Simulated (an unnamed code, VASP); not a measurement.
**One calculation of Sn, two programs**

The input INCAR:

```
SYSTEM = Sn
  PREC = Accurate
  ENCUT = 520
  EDIFF = 1E-8
  ISMEAR = -1
  SIGMA = 0.03
  LREAL = .False.
  LASPH = .True.
  NELM = 80
  ALGO = Normal
  ISIF = 2
  LWAVE = .False.
  LCHARG = .False.
  GGA = PS
  LEFG = .True.
  NBANDS = 13
```

Contents of KPOINTS:

```
Automatic mesh
0
Gamma
  16 16 16
  0 0 0
```

The input POSCAR:

```
Sn
1.0
   -1.7149511408      1.7636302181      2.3226479567
    1.7149511408     -1.7636302181      2.3226479567
    1.7149511408      1.7636302181     -2.3226479567
Sn
1
Direct
    0.0000000000      0.0000000000      0.0000000000
```

Input for the unnamed code:

```yaml
crystal:
  lattice:
    - [-1.7149511408, 1.7636302181, 2.3226479567]
    - [1.7149511408, -1.7636302181, 2.3226479567]
    - [1.7149511408, 1.7636302181, -2.3226479567]
  atoms:
    - { symbol: Sn, position: [0.0, 0.0, 0.0] }
kpoints:
  mp_grid: { grid: [16, 16, 16] }
scf:
  occupations: { method: fermi_dirac, width: 0.03 }
hamiltonian:
  xc: pbesol
  pseudopotentials: { kind: paw }
output:
  forces: true
  stress: true
  eigenvalues: true
  efg: { contact_densities: true }
```

Change from the starting cell: volume scaled by 0.98, PAW files.

Alike in both runs: task electric field gradients; functional PBEsol; k mesh 16 × 16 × 16; occupations fermi-dirac, width 0.03 eV; no spin polarisation.

|  | VASP | unnamed code |
| --- | --- | --- |
| version | VASP 6.6.1 | unnamed code |
| potentials or method | VASP PAW PBE potentials, release 64 (Sn_d) | PAW with the unnamed code's default frozen-core files, scalar-relativistic |
| plane-wave cutoff (eV) | 520 | 420 |
| valence electrons in the cell | 14 | 14 |

VASP gave:

| Quantity | Value |
| --- | --- |
| pressure (GPa) | -2.9 |
| traceless stress, the component that is largest in VASP (GPa) | 0.35 |
| size of Vzz on the site where it differs most (V/Å²) | 12.4 |

Q: Which values does the unnamed code return?

A: Pressure (GPa): -2.8; traceless stress, the component that is largest in VASP (GPa): 0.35; size of Vzz on the site where it differs most (V/Å²): 12.7.

VASP's potentials were made for PBE, not for PBEsol. With one functional, cell and mesh, what is left measures potentials, basis and numerics.
